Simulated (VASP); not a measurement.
# V (Fd-3m) in VASP: electric field gradients with PBE

Aim: the electric field gradients of V with PBE.

All numbers are computed with VASP 6.6.1; they aren't measurements. Logs are shortened: lines on timing, memory, paths and dates and some standing lists are left out, and cuts for length are marked.

## (1) The cell of the first run

It takes space group Fd-3m (No. 227, cubic). Conventional cell: a = 5.467 Å, b = 5.467 Å, c = 5.467 Å, α = 90.00°, β = 90.00°, γ = 90.00°. Within 3.1 Å of V (site symmetry -43m) lie 4 V at 2.37 Å.

This isn't the form of V at room conditions, which is bcc.

## (2) Electric field gradients, PBE, non-collinear spin, typed start, spin-orbit coupling

Contents of INCAR:

```
PREC = Accurate
ENCUT = 400
EDIFF = 1E-8
ISMEAR = -1
SIGMA = 0.08
LREAL = False
LASPH = True
NELM = 200
ALGO = Normal
ISIF = 2
LWAVE = False
LCHARG = False
MAGMOM = 0 0 1.5 0 0 1.5
LORBIT = 11
LSORBIT = True
GGA_COMPAT = False
LORBMOM = True
LMAXMIX = 4
GGA = PE
LEFG = True
NBANDS = 38
```

Contents of KPOINTS:

```
Automatic mesh
0
Gamma
  10 10 10
```

Contents of POSCAR:

```
V
1.0
    0.0000000000      2.7334772468      2.7334772468
    2.7334772468      0.0000000000      2.7334772468
    2.7334772468      2.7334772468      0.0000000000
V
2
Direct
    0.0000000000      0.0000000000      0.0000000000
    0.2500000000      0.2500000000      0.2500000000
```

Potentials or basis: VASP PAW PBE potentials, release 64 (V_sv).

On the command line:

```console
$ cat potpaw_PBE.64/V_sv/POTCAR > POTCAR
$ mpirun -np 1 vasp_ncl > vasp.out
```

OUTCAR:

```text
PREC = Accurate
   ENCUT = 400
   EDIFF = 1E-8
   ISMEAR = -1
   LREAL = False
   LASPH = True
   NELM = 200
   ISIF = 2
   LORBIT = 11
   LSORBIT = True
   GGA = PE

 ion  position               nearest neighbor table
   1  0.000  0.000  0.000-   2 2.37   2 2.37   2 2.37   2 2.37
   2  0.250  0.250  0.250-   1 2.37   1 2.37   1 2.37   1 2.37

  LATTYP: Found a face centered cubic cell.
 ALAT       =     5.4669544936

  Lattice vectors:

 A1 = (   0.0000000000,   2.7334772468,   2.7334772468)
 A2 = (   2.7334772468,   0.0000000000,   2.7334772468)
 A3 = (   2.7334772468,   2.7334772468,   0.0000000000)

Analysis of symmetry for initial positions (statically):
=====================================================================
 Subroutine PRICEL returns:
 Original cell was already a primitive cell.

 Routine SETGRP: Setting up the symmetry group for a
 face centered cubic supercell.

 Subroutine GETGRP returns: Found 48 space group operations
 (whereof 24 operations were pure point group operations)
 out of a pool of 48 trial point group operations.

The static configuration has the point symmetry T_d .
 The point group associated with its full space group is O_h .

Analysis of symmetry for dynamics (positions and initial velocities):
=====================================================================
 Subroutine PRICEL returns:
 Original cell was already a primitive cell.

 Routine SETGRP: Setting up the symmetry group for a
 face centered cubic supercell.

 Subroutine GETGRP returns: Found 48 space group operations
 (whereof 24 operations were pure point group operations)
 out of a pool of 48 trial point group operations.

The dynamic configuration has the point symmetry T_d .
 The point group associated with its full space group is O_h .

Analysis of structural, dynamic, and magnetic symmetry:
=====================================================================
 Subroutine PRICEL returns:
 Original cell was already a primitive cell.

 Routine SETGRP: Setting up the symmetry group for a
 face centered cubic supercell.

 Subroutine GETGRP returns: Found  8 space group operations
 (whereof  4 operations were pure point group operations)
 out of a pool of 48 trial point group operations.

The overall configuration has the point symmetry S_4 .
 The point group associated with its full space group is C_4h.
[... 1191 lines left out ...]

           NMR quadrupolar parameters

 Cq : quadrupolar parameter    Cq=e*Q*V_zz/h
 eta: asymmetry parameters     (V_yy - V_xx)/ V_zz
 Q  : nuclear electric quadrupole moment in mb (millibarn)
----------------------------------------------------------------------
 ion       Cq(MHz)       eta       Q (mb)
----------------------------------------------------------------------
   1       0.000       0.387       1.000
   2       0.000       0.387       1.000
----------------------------------------------------------------------

 orbital moment (x)

 # of ion     p       d       tot
 ----------------------------------------
  1         0.000  -0.000  -0.000
  2         0.000  -0.000  -0.000
 ----------------------------------------
            0.000  -0.000  -0.000

 orbital moment (y)

 # of ion     p       d       tot
 ----------------------------------------
  1         0.000  -0.000  -0.000
  2         0.000  -0.000  -0.000
 ----------------------------------------
            0.000  -0.000  -0.000

 orbital moment (z)

 # of ion     p       d       tot
 ----------------------------------------
  1        -0.001  -0.015  -0.016
  2        -0.001  -0.015  -0.016
 ----------------------------------------
           -0.002  -0.029  -0.031

 Spin-Orbit-Coupling matrix elements

 Ion:    1  E_soc:     -0.0176452
 l=   1
     0.0000000    -0.0026075    -0.0026275
    -0.0026075     0.0000000    -0.0026075
    -0.0026275    -0.0026075     0.0000000
 l=   2
     0.0000000    -0.0000675     0.0000000    -0.0000675    -0.0002609
    -0.0000675     0.0000000    -0.0001983    -0.0000549    -0.0000664
     0.0000000    -0.0001983     0.0000000    -0.0001983     0.0000000
    -0.0000675    -0.0000549    -0.0001983     0.0000000    -0.0000664
    -0.0002609    -0.0000664     0.0000000    -0.0000664     0.0000000
 l=   3
     0.0000000     0.0000000     0.0000000     0.0000000     0.0000000     0.0000000     0.0000000
     0.0000000     0.0000000     0.0000000     0.0000000     0.0000000     0.0000000     0.0000000
     0.0000000     0.0000000     0.0000000     0.0000000     0.0000000     0.0000000     0.0000000
     0.0000000     0.0000000     0.0000000     0.0000000     0.0000000     0.0000000     0.0000000
     0.0000000     0.0000000     0.0000000     0.0000000     0.0000000     0.0000000     0.0000000
     0.0000000     0.0000000     0.0000000     0.0000000     0.0000000     0.0000000     0.0000000
     0.0000000     0.0000000     0.0000000     0.0000000     0.0000000     0.0000000     0.0000000

 Ion:    2  E_soc:     -0.0176452
 l=   1
     0.0000000    -0.0026075    -0.0026275
    -0.0026075     0.0000000    -0.0026075
    -0.0026275    -0.0026075     0.0000000
 l=   2
     0.0000000    -0.0000675     0.0000000    -0.0000675    -0.0002609
    -0.0000675     0.0000000    -0.0001983    -0.0000549    -0.0000664
     0.0000000    -0.0001983     0.0000000    -0.0001983     0.0000000
    -0.0000675    -0.0000549    -0.0001983     0.0000000    -0.0000664
    -0.0002609    -0.0000664     0.0000000    -0.0000664     0.0000000
 l=   3
     0.0000000     0.0000000     0.0000000     0.0000000     0.0000000     0.0000000     0.0000000
     0.0000000     0.0000000     0.0000000     0.0000000     0.0000000     0.0000000     0.0000000
     0.0000000     0.0000000     0.0000000     0.0000000     0.0000000     0.0000000     0.0000000
     0.0000000     0.0000000     0.0000000     0.0000000     0.0000000     0.0000000     0.0000000
     0.0000000     0.0000000     0.0000000     0.0000000     0.0000000     0.0000000     0.0000000
     0.0000000     0.0000000     0.0000000     0.0000000     0.0000000     0.0000000     0.0000000
     0.0000000     0.0000000     0.0000000     0.0000000     0.0000000     0.0000000     0.0000000

 total charge

# of ion       s       p       d       tot
------------------------------------------
    1        2.346   6.102   3.213  11.661
    2        2.346   6.102   3.213  11.661
--------------------------------------------------
tot          4.692  12.204   6.426  23.322

 magnetization (x)

# of ion       s       p       d       tot
------------------------------------------
    1        0.000   0.000   0.000   0.000
    2        0.000   0.000   0.000   0.000
--------------------------------------------------
tot          0.000   0.000   0.000   0.000

 magnetization (y)

# of ion       s       p       d       tot
------------------------------------------
    1        0.000   0.000   0.000   0.000
    2        0.000   0.000   0.000   0.000
--------------------------------------------------
tot          0.000   0.000   0.000   0.000

 magnetization (z)

# of ion       s       p       d       tot
------------------------------------------
    1        0.090   0.082   1.527   1.699
    2        0.090   0.082   1.527   1.699
--------------------------------------------------
tot          0.180   0.165   3.053   3.398
```

OSZICAR:

```text
N       E                     dE             d eps       ncg     rms          rms(c)
DAV:   1     0.320111017712E+03    0.32011E+03   -0.13580E+04 11360   0.125E+03
DAV:   2    -0.198166567795E+01   -0.32209E+03   -0.31367E+03 11202   0.468E+02
DAV:   3    -0.138887961079E+02   -0.11907E+02   -0.11347E+02 14120   0.105E+02
[... 17 lines left out ...]
DAV:  21    -0.134414932146E+02    0.11785E-05   -0.17963E-05 11324   0.176E-02    0.476E-04
DAV:  22    -0.134414930606E+02    0.15396E-06   -0.20765E-06  9366   0.690E-03    0.177E-04
DAV:  23    -0.134414930252E+02    0.35436E-07   -0.45491E-07  9138   0.342E-03    0.810E-05
DAV:  24    -0.134414930214E+02    0.37844E-08   -0.10212E-07  9204   0.167E-03    0.374E-05
DAV:  25    -0.134414930200E+02    0.13583E-08   -0.39640E-08  9096   0.118E-03
   1 F= -.13441493E+02 E0= -.13410074E+02  d E =-.628388E-01  mag=    -0.0000     0.0000     3.7457
```

Run time: 18 min. Hardware: 1 thread of Intel Xeon 8259CL, shared host; peak memory 0.38 GiB.

Results:

- Free energy: -13.4415 eV
- Pressure: -0.8 GPa
- Net moment: 3.75 μB per cell
- Largest electric field gradient by atom: under 0.05 V/Å² on every atom
- Valence electrons inside the program's atomic spheres: V 11.66

Moments on the atoms (μB; x, y, z):
```
V   0.00 0.00 1.70
V   0.00 0.00 1.70
```
